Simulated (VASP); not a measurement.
Wanted: the native input for a VASP 6.6.1 run.

* Task: single point
* Functional: PBEsol
* Potentials or basis: VASP PAW PBE potentials, release 64 (Ti_sv, Si)
* Cutoff: 520 eV
* k mesh: 10 × 10 × 7
* Occupations: fermi-dirac, width 0.05 eV
* Spin: no spin polarisation
* Dipole correction: no
* Further INCAR settings: ALGO = Normal; EDIFF = 1e-06; NBANDS = 15

The structure of TiSi lies in POSCAR:

```
TiSi
1.0
    1.8161780000     -2.1176240000      0.0000000000
    1.8161780000      2.1176240000      0.0000000000
    0.0000000000      0.0000000000      3.8039340000
Ti Si
1 1
Direct
    0.4995610000      0.5087900000     -0.0065090000
    0.0071510000      0.0041520000      0.4894810000
```

This cell differs from its parent crystal: atoms moved at random.

These files were run (other wordings do the same):

INCAR

```
SYSTEM = TiSi
PREC = Accurate ; ENCUT = 520
EDIFF = 1E-6 ; ISMEAR = -1
SIGMA = 0.05 ; LREAL = .FALSE.
LASPH = .TRUE. ; NELM = 80
ALGO = Normal ; ISIF = 2
LWAVE = .FALSE. ; LCHARG = .TRUE.
GGA = PS ; LELF = .TRUE.
LVHAR = .TRUE. ; NBANDS = 15
```

KPOINTS

```
regular mesh
0
G
  10 10 7
  0 0 0
```

Potentials or basis: VASP PAW PBE potentials, release 64 (Ti_sv, Si).

Launch:

```console
$ cat potpaw_PBE.64/Ti_sv/POTCAR potpaw_PBE.64/Si/POTCAR > POTCAR
$ mpirun -np 1 vasp_std > vasp.out
```

Results of the run:

```json
{
 "Pressure": "-4.2 GPa",
 "Largest force": "0.130 eV/Å",
 "Band gap on the k mesh": "zero (band 8 reaches 10.53 eV, above the bottom of band 9 at 9.15 eV)"
}
```

Caveat: the cell differs from its parent crystal (atoms moved at random); the PAW data sets were made with another functional, which shifts forces and pressure a little.

Wall time 50 s on 1 thread of Intel(R) Xeon(R) Platinum 8559C (Emerald Rapids), with other jobs on the host, peak memory 0.26 GiB.
